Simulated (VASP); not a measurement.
Here is a VASP 6.6.1 calculation.

The input INCAR:

```
PREC = Accurate
ENCUT = 500
EDIFF = 1E-6
ISMEAR = 0
SIGMA = 0.01
LREAL = F
LASPH = T
NELM = 120
ALGO = Normal
ISIF = 2
LWAVE = F
LCHARG = F
GGA = PE
NBANDS = 26
GGA_COMPAT = F
```

KPOINTS

```
regular mesh
0
Gamma
  6 6 4
```

The input POSCAR:

```
CdS
1.0
    4.1465566820      0.0000000000      0.0000000000
   -2.0732783410      3.5910234248      0.0000000000
    0.0000000000      0.0000000000      6.7481927122
Cd S
2 2
Direct
    0.3333333333      0.6666666667     -0.0007274265
    0.6666666667      0.3333333333      0.4992725735
    0.3333333333      0.6666666667      0.3757274265
    0.6666666667      0.3333333333      0.8757274265
```

Potentials or basis: VASP PAW PBE potentials, release 64 (Cd, S).

The run is started by

```sh
$ cat potpaw_PBE.64/Cd/POTCAR potpaw_PBE.64/S/POTCAR > POTCAR
$ mpirun -np 1 vasp_std > vasp.out
```

Problem. What does it give for the band gap on the k mesh?

Solution. 1.20 eV.

Problem. Predict the pressure.

Solution. 2.4 GPa.

A hybrid or GW would open this gap; PBE tends to underestimate it.

The PBE single point behind this (4 atoms in its input) took 67 s of wall time on one MPI rank of Intel Xeon (Emerald Rapids). The host was shared with other jobs.
